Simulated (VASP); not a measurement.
# Ti (P6_3/mmc) in VASP: further runs

Ti is run at these levels: PBEsol; tasks: relaxation of cell and atoms.

All numbers are computed with VASP 6.6.1; they aren't measurements. Logs are shortened: lines on timing, memory, paths and dates and some standing lists are left out, and cuts for length are marked.

### Step 1. The cell of the first run

It takes space group P6_3/mmc (No. 194, hexagonal). Conventional cell: a = 2.872 Å, b = 2.872 Å, c = 4.653 Å, α = 90.00°, β = 90.00°, γ = 120.00°. Within 3.8 Å of Ti (site symmetry -6m2) lie 12 Ti at 2.86 to 2.87 Å.

### Step 2. Relaxation of cell and atoms, PBEsol, target pressure 0.59 GPa, at which the enthalpy is minimised

INCAR reads:

```
ALGO = Normal
EDIFF = 1E-6
EDIFFG = -0.005
ENCUT = 600
GGA = PS
IBRION = 2
ISIF = 3
ISMEAR = -1
LASPH = T
LCHARG = F
LREAL = F
LWAVE = F
NELM = 60
NSW = 60
PREC = Accurate
PSTRESS = 5.8999999999999995
SIGMA = 0.08
```

KPOINTS reads:

```
k-points
0
Gamma
  15 15 8
```

POSCAR reads:

```
Ti
1.0
    2.8721470519      0.0000000000      0.0000000000
   -1.4360735260      2.4873523104      0.0000000000
    0.0000000000      0.0000000000      4.6528782241
Ti
2
Direct
    0.3333333333      0.6666666667      0.2500000000
    0.6666666667      0.3333333333      0.7500000000
```

Potentials or basis: VASP PAW PBE potentials, release 64 (Ti_sv).

The run is started by

```bash
cat potpaw_PBE.64/Ti_sv/POTCAR > POTCAR
mpirun -np 1 vasp_std > vasp.out
```

OUTCAR:

```text
EDIFF = 1E-6
   EDIFFG = -0.005
   ENCUT = 600
   GGA = PS
   IBRION = 2
   ISIF = 3
   ISMEAR = -1
   LASPH = T
   LREAL = F
   NELM = 60
   NSW = 60
   PREC = Accurate
   PSTRESS = 5.8999999999999995

 ion  position               nearest neighbor table
   1  0.333  0.667  0.250-   2 2.86   2 2.86   2 2.86   2 2.86   2 2.86   2 2.86
   2  0.667  0.333  0.750-   1 2.86   1 2.86   1 2.86   1 2.86   1 2.86   1 2.86

  LATTYP: Found a hexagonal cell.
 ALAT       =     2.8721470519
 C/A-ratio  =     1.6200000000

  Lattice vectors:

 A1 = (   2.8721470519,   0.0000000000,   0.0000000000)
 A2 = (  -1.4360735260,   2.4873523104,   0.0000000000)
 A3 = (   0.0000000000,   0.0000000000,   4.6528782241)

Analysis of symmetry for initial positions (statically):
=====================================================================
 Subroutine PRICEL returns:
 Original cell was already a primitive cell.

 Routine SETGRP: Setting up the symmetry group for a
 hexagonal supercell.

 Subroutine GETGRP returns: Found 24 space group operations
 (whereof 12 operations were pure point group operations)
 out of a pool of 24 trial point group operations.

The static configuration has the point symmetry D_3d.
 The point group associated with its full space group is D_6h.

Analysis of symmetry for dynamics (positions and initial velocities):
=====================================================================
 Subroutine PRICEL returns:
 Original cell was already a primitive cell.

 Routine SETGRP: Setting up the symmetry group for a
 hexagonal supercell.

 Subroutine GETGRP returns: Found 24 space group operations
 (whereof 12 operations were pure point group operations)
 out of a pool of 24 trial point group operations.

The dynamic configuration has the point symmetry D_3d.
 The point group associated with its full space group is D_6h.

 Subroutine INISYM returns: Found 24 space group operations
 (whereof 12 operations are pure point group operations),
 and found     1 'primitive' translations

----------------------------------------------------------------------------------------

                                     Primitive cell

  volume of cell :      33.2404

[... 93 lines left out ...]
   NFREE  =      1    steps in history (QN), initial steepest desc. (CG)
   ISIF   =      3    stress and relaxation
   ISYM   =      2    0-nonsym 1-usesym 2-fastsym
   POTIM  = 0.5000    time-step for ionic-motion
   TEBEG  =    0.0;   TEEND  =   0.0 temperature during run
   PSTRESS=    5.9 pullay stress
   NELECT =      24.0000    total number of electrons
   NUPDOWN=      -1.0000    fix difference up-down
   EMIN   =  10.00;   EMAX   =-10.00  energy-range for DOS
   EFERMI =   0.00;   METHOD = LEGACY
   ISMEAR =    -1;   SIGMA  =   0.08  broadening in eV -4-tet -1-fermi 0-gaus
   EFERMI_NEDOS =   21; number of points for ismear=-14 and -15
   IALGO  =     38    algorithm
   IMIX   =      4    mixing-type and parameters
     AMIX     =   0.40;   BMIX     =  1.00
     AMIX_MAG =   1.60;   BMIX_MAG =  1.00
  volume/ion in A,a.u.               =      16.62       112.16
  Fermi-wavevector in a.u.,A,eV,Ry     =   1.468667  2.775378 29.347535  2.156983
  Thomas-Fermi vector in A             =   2.584137
   LORBIT       =      0    0 simple, 1 ext, 2 COOP (PROOUT), +10 PAW based schemes
   GGA     = PS    functional components
   LHFCALC =     F    Hartree Fock is set to
   AEXX    =    0.0000 exact exchange contribution
   IVDW    =     0    specifies the selected vdW correction
   LEPSILON=     F    determine dielectric tensor
   LRPA    =     F    only Hartree local field effects (RPA)
 conjugate gradient relaxation of ions
 non-spin polarized calculation
  energy-cutoff  :      600.00
  volume of cell :       33.24
 maximum number of plane-waves:      1128
 NGX is ok and might be reduce to    24

--------------------------------------- Ionic step        1  -------------------------------------------

 number of electron      23.9999998 magnetization

 Free energy of the ion-electron system (eV)
  ---------------------------------------------------
  ext. energy  EPLUGINS =         0.00000000
  ---------------------------------------------------
  free energy    TOTEN  =       -16.69576229 eV

  energy without entropy =      -16.64923671  energy(sigma->0) =      -16.67249950

------------------------ aborting loop because EDIFF is reached ----------------------------------------

  FORCE on cell =-STRESS in cart. coord.  units (eV):
  Direction    XX          YY          ZZ          XY          YZ          ZX
  --------------------------------------------------------------------------------------
  -------------------------------------------------------------------------------------
  Total        0.2845401      0.2845401     -0.2529069     -0.0000000      0.0000000      0.0000000
  in kB       13.7147664     13.7147664    -12.1900518     -0.0000000      0.0000000      0.0000000
  external PRESSURE =      -0.8201730 kB  Pullay stress =       5.9000000 kB
[... 177 lines left out ...]
--------------------------------------- Ionic step        6  -------------------------------------------

 number of electron      23.9999999 magnetization

 Free energy of the ion-electron system (eV)
  ---------------------------------------------------
  ext. energy  EPLUGINS =         0.00000000
  ---------------------------------------------------
  free energy    TOTEN  =       -16.69993498 eV

  energy without entropy =      -16.65397231  energy(sigma->0) =      -16.67695364

 E-fermi :   8.6748     XC(G=0): -11.8493

 val. band max:        8.6727198653   @ k =   0.2667   0.2000   0.5000
 cond. band min:       8.6758765596   @ k =   0.1333   0.0667   0.3750
 fundamental gap:      0.0031566943
 Fermi energy:         8.6748076185

 k-point     1 :       0.0000    0.0000    0.0000
  band No.  band energies     occupation
      1     -47.8657      2.00000
      2     -47.6980      2.00000
      3     -24.6112      2.00000
      4     -23.8679      2.00000
      5     -23.8679      2.00000
      6     -23.7803      2.00000
[... 433 lines left out ...]
      3     -24.3653      2.00000
      4     -24.2238      2.00000
      5     -24.1950      2.00000
      6     -24.1329      2.00000
[... 8 lines left out ...]
     15      10.0935      0.00000
     16      11.9136      0.00000

 [... further k-points ...]

------------------------ aborting loop because EDIFF is reached ----------------------------------------

  FORCE on cell =-STRESS in cart. coord.  units (eV):
  Direction    XX          YY          ZZ          XY          YZ          ZX
  --------------------------------------------------------------------------------------
  -------------------------------------------------------------------------------------
  Total        0.1209302      0.1209302      0.1182696     -0.0000000      0.0000000     -0.0000000
  in kB        5.8315357      5.8315357      5.7032376     -0.0000000      0.0000000     -0.0000000
  external PRESSURE =      -0.1112303 kB  Pullay stress =       5.9000000 kB
[... 21 lines left out ...]
  energy  without entropy=      -16.6539723109  energy(sigma->0) =      -16.67695364

  enthalpy is  TOTEN    =       -16.5775850473 eV   P V=        0.1223499307

 reached required accuracy - stopping structural energy minimisation
```

CONTCAR:

```text
Ti
   1.00000000000000
     2.8942178835037340   -0.0000000000008645   -0.0000000000000000
    -1.4471089418029996    2.5064662112537963    0.0000000000000000
     0.0000000000000000    0.0000000000000000    4.5800394750029483
  Ti
     2
Direct
     0.3333333332999970    0.6666666667000030    0.2500000000000000
     0.6666666667000030    0.3333333332999970    0.7500000000000000

  0.00000000E+00  0.00000000E+00  0.00000000E+00
  0.00000000E+00  0.00000000E+00  0.00000000E+00
```

It took 6.7 min on 1 thread of Intel Xeon 8259CL, shared host; peak memory 0.22 GiB.

Results:

| Quantity | Value |
| --- | --- |
| Free energy | -16.6999 eV |
| Relaxed volume | 16.61 Å³/atom |
| Relaxed cell | a = 2.894 Å, b = 2.894 Å, c = 4.580 Å, α = 90.00°, β = 90.00°, γ = 120.00° |
| Space group after relaxing (to 0.1 Å) | P6_3/mmc (No. 194) |
| Energy change on relaxing (the run minimises the enthalpy) | -2.1 meV/atom |
| Ionic steps | 6 |
| Pressure after relaxing | 0.6 GPa |
| Band gap on the k mesh | zero (bands 12 and 13 overlap by 1.03 eV) |

The path:
| step | energy change (eV) | largest force (eV/Å) | pressure (GPa) | volume (Å³) |
| --- | --- | --- | --- | --- |
| 1 | 0.0000 | 0.0000 | 0.51 | 33.24 |
| 2 | -0.0032 | 0.0000 | 0.65 | 33.20 |
| 3 | -0.0039 | 0.0000 | 0.78 | 33.17 |
| 4 | -0.0039 | 0.0000 | 0.79 | 33.16 |
| 5 | -0.0043 | 0.0000 | 0.39 | 33.27 |
| 6 | -0.0042 | 0.0000 | 0.58 | 33.22 |

Final structure:
```
Ti
1.0
     2.89422    0.00000    0.00000
    -1.44711    2.50647    0.00000
     0.00000    0.00000    4.58004
Ti
2
Direct
  0.33333 0.66667 0.25000
  0.66667 0.33333 0.75000
```

Caveat: the cell is relaxed towards a set pressure, so the run minimises the enthalpy, not the energy; the PAW data sets were made with another functional, which shifts forces and pressure a little.

[end of part 1 of 2]
